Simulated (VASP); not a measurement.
The system is Co.

```xyz
2
Lattice="2.3996 0.0000 0.0000 -1.1998 2.0781 0.0000 0.0000 0.0000 3.8657" Properties=species:S:1:pos:R:3 pbc="T T T"
Co    0.0000    1.3854    0.9664
Co    1.1998    0.6927    2.8993
```

Base run:

| Item | Value |
| --- | --- |
| Program | VASP 6.6.1 |
| Functional | LDA |
| Potentials or basis | VASP PAW LDA potentials, release 64 (Co) |
| Cutoff | 600 eV |
| k mesh | 15 × 15 × 8 |
| Occupations | gaussian, width 0.2 eV |
| Spin | no spin polarisation |

Its results: band gap on the k mesh zero (bands 9 and 10 overlap by 1.74 eV); pressure -1.4 GPa.

Question: After a change of settings the same cell gave: band gap on the k mesh zero (bands 9 and 10 overlap by 1.74 eV); pressure -2.1 GPa. Which change was it?
A. occupations from gaussian, width 0.2 eV to gaussian, width 0.01 eV
B. occupations from gaussian, width 0.2 eV to methfessel-paxton, width 1 eV
C. k mesh from 15 × 15 × 8 to 12 × 12 × 7; occupations from gaussian, width 0.2 eV to fermi-dirac, width 0.1 eV
D. k mesh from 15 × 15 × 8 to 16 × 16 × 9; occupations from gaussian, width 0.2 eV to fermi-dirac, width 0.1 eV

Answer: A.

Caveats: the run has no spin polarisation.

Run times: 13 timed runs behind this (LDA single point; inputs of 2 atoms) took 6.5 to 79 s of wall time each (median 33 s), on one MPI rank of Intel Xeon 8481C. Launch command: `mpirun -np 1 vasp_std > vasp.out`. The hosts were shared with other jobs, which can slow a run.
